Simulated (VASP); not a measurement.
The system is SrHfO.

```
Sr Hf O
1.0
    -3.78230    0.03411   -0.00092
    -0.00102   -0.04794   -4.20441
     0.06823   -7.62642   -0.08683
Sr Hf O
2 2 2
Direct
  0.49929 0.01616 0.74976
  0.51664 0.98679 0.25722
  0.98696 0.52160 0.50563
  0.01077 0.46977 0.99825
  0.98949 0.01261 0.49295
  0.99684 0.99307 0.99618
```

| Quantity | Value |
| --- | --- |
| Program | VASP 6.6.1 |
| Task | relaxation of cell and atoms |
| Functional | PBE |
| Potentials or basis | VASP PAW PBE potentials, release 64 (Sr_sv, Hf_pv, O) |
| Cutoff | 600 eV |
| k mesh | 6 × 6 × 4 |
| Occupations | gaussian, width 0.2 eV |
| Spin | no spin polarisation |

At the start: pressure 2.1 GPa; volume 20.21 Å³/atom.

Q: Where does the relaxation end?

A: Over 13 steps the energy falls by 34.9 meV/atom and the volume is 20.69 Å³/atom (+2.4 %); space group P1 (No. 1, to 0.1 Å) before, P4/mmm (No. 123, to 0.1 Å).

Step by step:
| step | energy change (eV) | largest force (eV/Å) | pressure (GPa) | volume (Å³) |
| --- | --- | --- | --- | --- |
| 1 | 0.0000 | 1.2241 | 2.13 | 121.25 |
| 2 | -0.1193 | 0.4005 | -2.07 | 126.01 |
| 3 | -0.1193 | 0.4133 | -1.98 | 125.88 |
| 4 | -0.1761 | 0.4081 | 0.89 | 123.86 |
| 5 | -0.1804 | 0.3071 | 0.22 | 124.27 |
| 6 | -0.1936 | 0.2322 | -0.01 | 124.51 |
| 7 | -0.2039 | 0.1348 | -0.40 | 124.98 |
| 8 | -0.2058 | 0.0783 | 0.52 | 123.85 |
| 9 | -0.2063 | 0.0951 | 0.23 | 124.20 |
| 10 | -0.2088 | 0.0478 | 0.05 | 124.11 |
| 11 | -0.2089 | 0.0508 | 0.01 | 124.09 |
| 12 | -0.2094 | 0.0311 | 0.01 | 124.11 |
| 13 | -0.2096 | 0.0206 | 0.00 | 124.14 |

Final structure:
```
Sr Hf O
1.0
    -3.84951   -0.00076   -0.00008
    -0.00003   -0.00096   -4.20425
    -0.00204   -7.67037   -0.00202
Sr Hf O
2 2 2
Direct
  0.50020 0.99939 0.75003
  0.49968 0.00060 0.24987
  0.99951 0.49985 0.50242
  0.00048 0.50027 0.99768
  0.99979 0.00014 0.50086
  0.00035 0.99975 0.99914
```

Time and hardware: the PBE cell relaxation behind this (6 atoms in its input) took 98 min on one MPI rank of AMD EPYC 7R13. Command: `mpirun -np 1 vasp_std > vasp.out`. The host was shared with other jobs.
